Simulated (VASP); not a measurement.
A run of VASP 6.6.1:

The input INCAR:

```
PREC = Accurate
ENCUT = 520
EDIFF = 1E-6
ISMEAR = -1
SIGMA = 0.1
LREAL = False
LASPH = True
NELM = 150
ALGO = Normal
ISIF = 2
LWAVE = False
LCHARG = False
ISPIN = 2
MAGMOM = 4 4 0 0 7
LORBIT = 11
LMAXMIX = 6
GGA = PE
NBANDS = 32
```

The input KPOINTS:

```
Automatic mesh
0
Gamma
  5 5 4
  0 0 0.5
```

Contents of POSCAR:

```
GdFe2B2
1.0
    0.0282620000      3.5579050000     -0.0252870000
    3.6308160000      0.0282620000     -0.0479290000
    1.8935720000      1.8268670000     -4.7101280000
Fe B Gd
2 2 1
Direct
    0.7049320000      0.2489540000      0.5530350000
    0.2436270000      0.7165300000      0.5068210000
    0.3238290000      0.2997010000      0.3119410000
    0.6139480000      0.6510550000      0.7475750000
    0.9239140000      0.9660420000      0.0331390000
```

Potentials or basis: VASP PAW PBE potentials, release 64 (Fe, B, Gd).

Launch:

```console
$ cat potpaw_PBE.64/Fe/POTCAR potpaw_PBE.64/B/POTCAR potpaw_PBE.64/Gd/POTCAR > POTCAR
$ mpirun -np 1 vasp_std > vasp.out
```

Hardware: 1 thread of AMD EPYC 9R45 96-Core Processor (Zen 5), on a shared host.

Q: Estimate the wall time of this run.

A: Run time: 6.8 min on 1 thread of AMD EPYC 9R45 96-Core Processor (Zen 5), with other jobs on the host, peak memory 0.3 GiB. Counts: scf iterations 57, k points 50.
